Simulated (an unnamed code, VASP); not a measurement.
WS2 in VASP and in the unnamed code

```
S W
1.0
     3.15379    0.00000    0.00000
    -1.57689    2.73126    0.00000
     0.00000    0.00000   68.72952
S W
8 4
Direct
  0.33333 0.66667 0.34457
  0.33333 0.66667 0.39040
  0.66667 0.33333 0.43291
  0.66667 0.33333 0.47874
  0.33333 0.66667 0.52126
  0.33333 0.66667 0.56709
  0.66667 0.33333 0.60960
  0.66667 0.33333 0.65543
  0.66667 0.33333 0.36749
  0.33333 0.66667 0.45583
  0.66667 0.33333 0.54417
  0.33333 0.66667 0.63251
```

Alike in both runs: task single point; functional PBE; dispersion D3(BJ); k mesh 6 × 6 × 1; occupations gaussian, width 0.1 eV; no spin polarisation.

|  | VASP | unnamed code |
| --- | --- | --- |
| version | VASP 6.6.1 | unnamed code |
| potentials or method | VASP PAW PBE potentials, release 64 (S, W_sv) | scalar-relativistic, plane waves, PAW |
| plane-wave cutoff (eV) | 520 | 420 |
| valence electrons in the cell | 104 | 104 |

VASP gave:

- gap on the k mesh at the Fermi level (eV): 1.06
- least direct gap on the mesh (eV): 1.86
- rms of the force components (eV/Å): 0.016

Task: Which values does the unnamed code return?

Result: gap on the k mesh at the Fermi level (eV): 1.04; least direct gap on the mesh (eV): 1.85; rms of the force components (eV/Å): 0.015.

Spin-orbit coupling is off throughout.

Run times:

|  | VASP | unnamed code |
| --- | --- | --- |
| wall time | not given | 7.9 s |
| run on | 1 core | 4 threads |
| processor | Intel Xeon Platinum 8175M (Skylake/Cascade Lake) | Arm Neoverse V1 |
| launch command | `mpirun -np 1 vasp_std > vasp.out` | `dft run input.yaml --threads 4 --pin off --max-ram 10240MiB --backend cpu --events-out ev --progress --plain --runs-dir out` |

Each time is that of a single run on a host shared with other jobs, which can slow it. A time includes anything else that the run computed. The unnamed code was a development build. These times show the scale of the cost.
